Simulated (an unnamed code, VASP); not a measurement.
One calculation of Ti, two programs

The input INCAR:

```
PREC     = Accurate       # precision mode
ENCUT    = 600            # plane-wave cutoff, eV
EDIFF    = 1E-6           # SCF threshold, eV
ISMEAR   = 0              # smearing method
SIGMA    = 0.1            # smearing width, eV
LREAL    = False          # projectors in reciprocal space
LASPH    = True           # aspherical terms in the spheres
NELM     = 100            # most SCF steps
ALGO     = Normal         # electronic algorithm
ISIF     = 3              # what is computed and relaxed
LWAVE    = False          # write WAVECAR
LCHARG   = False          # write CHGCAR
IBRION   = 2              # ionic algorithm
NSW      = 100            # ionic steps
EDIFFG   = -0.002         # ionic threshold
```

The input KPOINTS:

```
regular mesh
0
Gamma
  15 15 8
```

The input POSCAR:

```
Ti
1.0
    2.8670386270      0.0000000000      0.0000000000
   -1.4335193135      2.4829282846      0.0000000000
    0.0000000000      0.0000000000      4.5198682143
Ti
2
Direct
    0.3333333333      0.6666666667      0.2500000000
    0.6666666667      0.3333333333      0.7500000000
```

Input for the unnamed code:

```yaml
crystal:
  lattice:
    - [2.867038627, 0.0, 0.0]
    - [-1.4335193135, 2.4829282846, 0.0]
    - [0.0, 0.0, 4.5198682143]
  atoms:
    - { symbol: Ti, position: [0.3333333333, 0.6666666667, 0.25] }
    - { symbol: Ti, position: [0.6666666667, 0.3333333333, 0.75] }
basis:
  ecutwfc: 420
kpoints:
  mp_grid: { grid: [15, 15, 8] }
hamiltonian:
  xc: lda
  pseudopotentials: { kind: paw, paw: { folder: soft_1 } }
scf:
  occupations: { method: gaussian, width: 0.1 }
output:
  forces: true
  stress: true
  eigenvalues: true
relax:
  adjacent_minimum: "off"
  f_tol: 0.002
  max_steps: 80
  cell: { stress_tol: 0.02 }
```

Alike in both runs: task relaxation of cell and atoms; functional LDA; k mesh 15 × 15 × 8; occupations gaussian, width 0.1 eV; no spin polarisation.

|  | VASP | unnamed code |
| --- | --- | --- |
| version | VASP 6.6.1 | unnamed code |
| potentials or method | VASP PAW LDA potentials, release 64 (Ti_sv) | scalar-relativistic, plane waves, PAW |
| plane-wave cutoff (eV) | 600 | 420 |
| valence electrons in the cell | 24 | 24 |

VASP gave:

* gap on the k mesh at the Fermi level, each at its own relaxed structure (eV): none
* relaxed volume (Å³/atom): 16.08
* relaxed length of the cell vector where the two differ most in proportion (Å): 2.864

Task: Estimate the unnamed code's values.

Result: gap on the k mesh at the Fermi level, each at its own relaxed structure (eV): none; relaxed volume (Å³/atom): 16.10; relaxed length of the cell vector where the two differ most in proportion (Å): 2.866.

The unnamed code warns that its potentials were made for another functional, while VASP's fit it. LDA's correlation is that of Perdew and Zunger in VASP and of Perdew and Wang (1992) in the unnamed code. A gap of «none» marks a metal or a gap that the smearing closes.

Cost of the runs:

|  | unnamed code | VASP |
| --- | --- | --- |
| wall time | 1.7 s | not given |
| run on | 4 threads | 1 core |
| processor | AMD EPYC 9R45 (Zen 5) | Intel Xeon Platinum 8175M (Skylake/Cascade Lake) |
| launch command | `dft run input.yaml --threads 4 --pin off --max-ram 10240MiB --backend cpu --events-out ev --progress --plain --runs-dir out` | `mpirun -np 1 vasp_std > vasp.out` |

Each run was timed once on a shared host, so it is rough. The unnamed code's time covers its whole relaxation, of 4 steps. The unnamed code was a development build. These times show the scale of the cost.
